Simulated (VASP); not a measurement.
# H4NF (P6_3mc) in VASP: electric field gradients with r2SCAN

Aim: the electric field gradients of H4NF with r2SCAN.

Program: VASP 6.6.1. These are calculated values, not measurements. Logs are shortened: lines on timing, memory, paths and dates and some standing lists are left out, and cuts for length are marked.

## 1. The cell of the first run

Symmetry: P6_3mc, No. 186, hexagonal system. The conventional cell has a = 4.408 Å, b = 4.408 Å, c = 7.136 Å, α = 90.00°, β = 90.00°, γ = 120.00°. Within 1.4 Å of H (site symmetry m) lie 1 N at 1.04 Å. Within 1.4 Å of H (site symmetry 3m) lie 1 N at 1.04 Å. Within 1.4 Å of N (site symmetry 3m) lie 4 H at 1.04 Å. F (site symmetry 3m) has 4 H at 1.65 Å within 2.2 Å.

## 2. Electric field gradients, r2SCAN

The input, POSCAR:

```
H4NF
1.0
    4.4076675358      0.0000000000      0.0000000000
   -2.2038337679      3.8171520574      0.0000000000
    0.0000000000      0.0000000000      7.1363207500
H N F
8 2 2
Direct
    0.5378768850      0.0757537700      0.9230716200
    0.5378768850      0.4621231150      0.9230716200
    0.3333333333      0.6666666667      0.2286325000
    0.6666666667      0.3333333333      0.7286325000
    0.4621231150      0.5378768850      0.4230716200
    0.9242462300      0.4621231150      0.9230716200
    0.4621231150      0.9242462300      0.4230716200
    0.0757537700      0.5378768850      0.4230716200
    0.3333333333      0.6666666667      0.3747091000
    0.6666666667      0.3333333333      0.8747091000
    0.3333333333      0.6666666667      0.9976435300
    0.6666666667      0.3333333333      0.4976435300
```

The input, INCAR.step1:

```
PREC = Accurate ; ENCUT = 520
ISMEAR = -1 ; SIGMA = 0.02
LREAL = F ; LASPH = T
NELM = 80 ; NBANDS = 28
GGA = PE ; ALGO = Normal
EDIFF = 1E-4 ; LWAVE = T
LCHARG = F
```

The input, INCAR.step2:

```
PREC = Accurate ; ENCUT = 520
EDIFF = 1E-8 ; ISMEAR = -1
SIGMA = 0.02 ; LREAL = F
LASPH = T ; NELM = 80
ALGO = Normal ; ISIF = 2
LWAVE = F ; LCHARG = F
METAGGA = R2SCAN ; LMIXTAU = T
LEFG = T ; NBANDS = 28
ISTART = 1
```

The input, KPOINTS:

```
regular mesh
0
Gamma
  6 6 4
```

Potentials or basis: VASP PAW PBE potentials, release 64 (H, N, F).

On the command line:

```
$ cat potpaw_PBE.64/H/POTCAR potpaw_PBE.64/N/POTCAR potpaw_PBE.64/F/POTCAR > POTCAR
$ cp INCAR.step1 INCAR
$ mpirun -np 1 vasp_std > vasp.out
$ cp INCAR.step2 INCAR
$ mpirun -np 1 vasp_std > vasp.out
```

OUTCAR:

```text
PREC = Accurate
   ENCUT = 520
   EDIFF = 1E-8
   ISMEAR = -1
   LREAL = F
   LASPH = T
   NELM = 80
   ISIF = 2
   METAGGA = R2SCAN
   ISTART = 1

 ion  position               nearest neighbor table
   1  0.538  0.076  0.923-  10 1.04
   2  0.538  0.462  0.923-  10 1.04
   3  0.333  0.667  0.229-   9 1.04
   4  0.667  0.333  0.729-  10 1.04
   5  0.462  0.538  0.423-   9 1.04
   6  0.924  0.462  0.923-  10 1.04
   7  0.462  0.924  0.423-   9 1.04
   8  0.076  0.538  0.423-   9 1.04
   9  0.333  0.667  0.375-   7 1.04   8 1.04   5 1.04   3 1.04
  10  0.667  0.333  0.875-   1 1.04   6 1.04   2 1.04   4 1.04
  11  0.333  0.667  0.998-
  12  0.667  0.333  0.498-

  LATTYP: Found a hexagonal cell.
 ALAT       =     4.4076675358
 C/A-ratio  =     1.6190696535

  Lattice vectors:

 A1 = (   4.4076675358,   0.0000000000,   0.0000000000)
 A2 = (  -2.2038337679,   3.8171520574,   0.0000000000)
 A3 = (   0.0000000000,   0.0000000000,   7.1363207500)

Analysis of symmetry for initial positions (statically):
=====================================================================
 Subroutine PRICEL returns:
 Original cell was already a primitive cell.

 Routine SETGRP: Setting up the symmetry group for a
 hexagonal supercell.

 Subroutine GETGRP returns: Found 12 space group operations
 (whereof  6 operations were pure point group operations)
 out of a pool of 24 trial point group operations.

The static configuration has the point symmetry C_3v.
 The point group associated with its full space group is C_6v.

Analysis of symmetry for dynamics (positions and initial velocities):
=====================================================================
 Subroutine PRICEL returns:
 Original cell was already a primitive cell.

 Routine SETGRP: Setting up the symmetry group for a
 hexagonal supercell.

 Subroutine GETGRP returns: Found 12 space group operations
 (whereof  6 operations were pure point group operations)
 out of a pool of 24 trial point group operations.

The dynamic configuration has the point symmetry C_3v.
 The point group associated with its full space group is C_6v.

 Subroutine INISYM returns: Found 12 space group operations
 (whereof  6 operations are pure point group operations),
 and found     1 'primitive' translations

----------------------------------------------------------------------------------------

                                     Primitive cell

  volume of cell :     120.0667

  direct lattice vectors                    reciprocal lattice vectors
     4.407667536  0.000000000  0.000000000     0.226877366  0.130987708  0.000000000
    -2.203833768  3.817152057  0.000000000     0.000000000  0.261975416  0.000000000
     0.000000000  0.000000000  7.136320750     0.000000000  0.000000000  0.140128231

  length of vectors
     4.407667536  4.407667536  7.136320750     0.261975416  0.261975416  0.140128231

  position of ions in fractional coordinates (direct lattice)
     0.537876885  0.075753770  0.923071620
     0.537876885  0.462123115  0.923071620
     0.333333333  0.666666667  0.228632500
     0.666666667  0.333333333  0.728632500
     0.462123115  0.537876885  0.423071620
     0.924246230  0.462123115  0.923071620
     0.462123115  0.924246230  0.423071620
     0.075753770  0.537876885  0.423071620
     0.333333333  0.666666667  0.374709100
     0.666666667  0.333333333  0.874709100
     0.333333333  0.666666667  0.997643530
     0.666666667  0.333333333  0.497643530

  ion indices of the primitive-cell ions
   primitive index   ion index
                 1           1
                 2           2
                 3           3
                 4           4
                 5           5
                 6           6
                 7           7
                 8           8
                 9           9
                10          10
                11          11
                12          12

----------------------------------------------------------------------------------------

 KPOINTS: regular mesh

[... 53 lines left out ...]
 SYSTEM =  unknown system
   PREC   = accura    normal or accurate (medium, high low for compatibility)
   ISTART =      1    job   : 0-new  1-cont  2-samecut
   ICHARG =      0    charge: 1-file 2-atom 10-const
   ISPIN  =      1    spin polarized calculation?
   LNONCOLLINEAR =      F non collinear calculations
   LSORBIT =      F    spin-orbit coupling
   LASPH  =      T    aspherical Exc in radial PAW
   ENCUT  =  520.0 eV  38.22 Ry    6.18 a.u.   8.20  8.20 13.27*2*pi/ulx,y,z
   NELM   =     80;   NELMIN=  2; NELMDL=  0     # of ELM steps
   EDIFF  = 0.1E-07   stopping-criterion for ELM
   LREAL  =      F    real-space projection
   EDIFFG = 0.1E-06   stopping-criterion for IOM
   NSW    =      0    number of steps for IOM
   IBRION =     -1    ionic relax: 0-MD 1-quasi-New 2-CG
   NFREE  =      0    steps in history (QN), initial steepest desc. (CG)
   ISIF   =      2    stress and relaxation
   ISYM   =      2    0-nonsym 1-usesym 2-fastsym
   POTIM  = 0.5000    time-step for ionic-motion
   TEBEG  =    0.0;   TEEND  =   0.0 temperature during run
   PSTRESS=    0.0 pullay stress
   NELECT =      32.0000    total number of electrons
   NUPDOWN=      -1.0000    fix difference up-down
   EMIN   =  10.00;   EMAX   =-10.00  energy-range for DOS
   EFERMI =   0.00;   METHOD = LEGACY
   ISMEAR =    -1;   SIGMA  =   0.02  broadening in eV -4-tet -1-fermi 0-gaus
   EFERMI_NEDOS =   21; number of points for ismear=-14 and -15
   IALGO  =     38    algorithm
   IMIX   =      4    mixing-type and parameters
     AMIX     =   0.40;   BMIX     =  1.00
     AMIX_MAG =   1.60;   BMIX_MAG =  1.00
  volume/ion in A,a.u.               =      10.01        67.52
  Fermi-wavevector in a.u.,A,eV,Ry     =   1.053539  1.990900 15.101710  1.109944
  Thomas-Fermi vector in A             =   2.188665
   LORBIT       =      0    0 simple, 1 ext, 2 COOP (PROOUT), +10 PAW based schemes
   METAGGA = R2SCAN    functional components
   LHFCALC =     F    Hartree Fock is set to
   AEXX    =    0.0000 exact exchange contribution
   IVDW    =     0    specifies the selected vdW correction
   LEPSILON=     F    determine dielectric tensor
   LRPA    =     F    only Hartree local field effects (RPA)
 non-spin polarized calculation
  energy-cutoff  :      520.00
  volume of cell :      120.07
 maximum number of plane-waves:      3273
 NGX is ok and might be reduce to    36
   NGX = 17   NGY = 17   NGZ = 27

 number of electron      32.0000006 magnetization

 Free energy of the ion-electron system (eV)
  ---------------------------------------------------
  ext. energy  EPLUGINS =         0.00000000
  ---------------------------------------------------
  free energy    TOTEN  =       -63.41339132 eV

  energy without entropy =      -63.41339132  energy(sigma->0) =      -63.41339132

 E-fermi :  -4.0871     XC(G=0):  -6.9118

 val. band max:       -4.6262211840   @ k =   0.3333   0.3333   0.0000
 cond. band min:       1.9760590684   @ k =   0.0000   0.0000   0.0000
 fundamental gap:      6.6022802524
 Fermi energy:        -4.0871303695

 k-point     1 :       0.0000    0.0000    0.0000
  band No.  band energies     occupation
      1     -25.1341      2.00000
      2     -25.0411      2.00000
      3     -20.7147      2.00000
      4     -20.5464      2.00000
      5      -9.7699      2.00000
      6      -9.7699      2.00000
[... 640 lines left out ...]
     27      10.6343      0.00000
     28      10.6343      0.00000

------------------------ aborting loop because EDIFF is reached ----------------------------------------

  FORCE on cell =-STRESS in cart. coord.  units (eV):
  Direction    XX          YY          ZZ          XY          YZ          ZX
  --------------------------------------------------------------------------------------
  -------------------------------------------------------------------------------------
  Total        0.0273456      0.0273456     -0.0028860      0.0000000      0.0000000      0.0000000
  in kB        0.3649017      0.3649017     -0.0385113      0.0000000      0.0000000      0.0000000
  external PRESSURE =       0.2304307 kB  Pullay stress =       0.0000000 kB

 VOLUME and BASIS-vectors are now :
 -----------------------------------------------------------------------------
  energy-cutoff  :      520.00
  volume of cell :      120.07
      direct lattice vectors                 reciprocal lattice vectors
     4.407667536  0.000000000  0.000000000     0.226877366  0.130987708  0.000000000
    -2.203833768  3.817152057  0.000000000     0.000000000  0.261975416  0.000000000
     0.000000000  0.000000000  7.136320750     0.000000000  0.000000000  0.140128231

 POSITION                                       TOTAL-FORCE (eV/Angst)
 -----------------------------------------------------------------------------------
      2.20383      0.28916      6.58734        -0.000000      0.006572      0.002949
      1.35234      1.76399      6.58734         0.005692     -0.003286      0.002949
     -0.00000      2.54477      1.63159        -0.000000     -0.000000      0.011539
      2.20383      1.27238      5.19976        -0.000000     -0.000000      0.011539
      0.85149      2.05316      3.01917        -0.005692      0.003286      0.002949
      3.05533      1.76399      6.58734        -0.005692     -0.003286      0.002949
     -0.00000      3.52799      3.01917        -0.000000     -0.006572      0.002949
     -0.85149      2.05316      3.01917         0.005692      0.003286      0.002949
     -0.00000      2.54477      2.67404        -0.000000     -0.000000     -0.016683
      2.20383      1.27238      6.24220        -0.000000     -0.000000     -0.016683
     -0.00000      2.54477      7.11950        -0.000000     -0.000000     -0.003702
      2.20383      1.27238      3.55134        -0.000000     -0.000000     -0.003702
 -----------------------------------------------------------------------------------
    total drift:                                0.000000      0.000000     -0.003849

  FREE ENERGIE OF THE ION-ELECTRON SYSTEM (eV)
  ---------------------------------------------------
  free  energy   TOTEN  =       -63.4133913249 eV

  energy  without entropy=      -63.4133913249  energy(sigma->0) =      -63.41339132

 Electric field gradients (V/A^2)
---------------------------------------------------------------------
 ion       V_xx      V_yy      V_zz      V_xy      V_xz      V_yz
---------------------------------------------------------------------
   1     -12.068    20.135    -8.067     0.000     0.000   -11.377
   2      12.085    -4.018    -8.067   -13.945    -9.853     5.688
   3     -12.025   -12.026    24.051    -0.001     0.000    -0.000
   4     -12.025   -12.026    24.051    -0.001    -0.000     0.000
   5      12.085    -4.018    -8.067   -13.945     9.853    -5.688
   6      12.084    -4.017    -8.067    13.945     9.853     5.688
   7     -12.068    20.135    -8.067     0.000    -0.000    11.377
   8      12.084    -4.017    -8.067    13.945    -9.853    -5.688
   9       0.034     0.035    -0.069     0.001     0.000    -0.000
  10       0.034     0.035    -0.069     0.001    -0.000     0.000
  11       0.158     0.164    -0.322     0.006    -0.000     0.000
  12       0.158     0.164    -0.322     0.006     0.000    -0.000
---------------------------------------------------------------------

 Electric field gradients after diagonalization (V/A^2)
 (convention: |V_zz| > |V_xx| > |V_yy|)
----------------------------------------------------------------------
 ion       V_xx      V_yy      V_zz     asymmetry (V_yy - V_xx)/ V_zz
----------------------------------------------------------------------
   1     -12.084   -12.068    24.153       0.001
   2     -12.084   -12.069    24.153       0.001
   3     -12.027   -12.024    24.051       0.000
   4     -12.027   -12.024    24.051       0.000
   5     -12.084   -12.069    24.153       0.001
   6     -12.084   -12.068    24.153       0.001
   7     -12.084   -12.068    24.153       0.001
   8     -12.084   -12.068    24.153       0.001
   9       0.036     0.033    -0.069       0.047
  10       0.036     0.033    -0.069       0.047
  11       0.167     0.155    -0.322       0.040
  12       0.167     0.155    -0.322       0.040
----------------------------------------------------------------------

           NMR quadrupolar parameters

 Cq : quadrupolar parameter    Cq=e*Q*V_zz/h
 eta: asymmetry parameters     (V_yy - V_xx)/ V_zz
 Q  : nuclear electric quadrupole moment in mb (millibarn)
----------------------------------------------------------------------
 ion       Cq(MHz)       eta       Q (mb)
----------------------------------------------------------------------
   1       0.058       0.001       1.000
   2       0.058       0.001       1.000
   3       0.058       0.000       1.000
   4       0.058       0.000       1.000
   5       0.058       0.001       1.000
   6       0.058       0.001       1.000
   7       0.058       0.001       1.000
   8       0.058       0.001       1.000
   9      -0.000       0.047       1.000
  10      -0.000       0.047       1.000
  11      -0.001       0.040       1.000
  12      -0.001       0.040       1.000
----------------------------------------------------------------------
```

Wall time 7.8 min (1 thread of AMD EPYC 7R43 (Zen 3), shared host); peak memory 0.26 GiB.

What came out:

```
Free energy            : -63.4134 eV
Pressure               : 0.0 GPa
Largest force          : 0.017 eV/Å
Band gap on the k mesh : 6.60 eV, indirect (least direct gap 6.87 eV)
```

Forces in eV/Å, atoms in the order of the input:
```
H    0.000  0.007  0.003
H    0.006 -0.003  0.003
H    0.000  0.000  0.012
H    0.000  0.000  0.012
H   -0.006  0.003  0.003
H   -0.006 -0.003  0.003
H    0.000 -0.007  0.003
H    0.006  0.003  0.003
N    0.000  0.000 -0.017
N    0.000  0.000 -0.017
F    0.000  0.000 -0.004
F    0.000  0.000 -0.004
```

Electric field gradients, principal values (V/Å²):
```csv
atom,least,middle,greatest (by size)
1 H,-12.068,-12.084,24.153
2 H,-12.069,-12.084,24.153
3 H,-12.024,-12.027,24.051
4 H,-12.024,-12.027,24.051
5 H,-12.069,-12.084,24.153
6 H,-12.068,-12.084,24.153
7 H,-12.068,-12.084,24.153
8 H,-12.068,-12.084,24.153
9 N,0.033,0.036,-0.069
10 N,0.033,0.036,-0.069
11 F,0.155,0.167,-0.322
12 F,0.155,0.167,-0.322
```

Caveat: without QUAD_EFG the Cq values of the log hold for a quadrupole moment of 1 mb, not for the nuclei; the PAW data sets were made with another functional, which shifts forces and pressure a little.
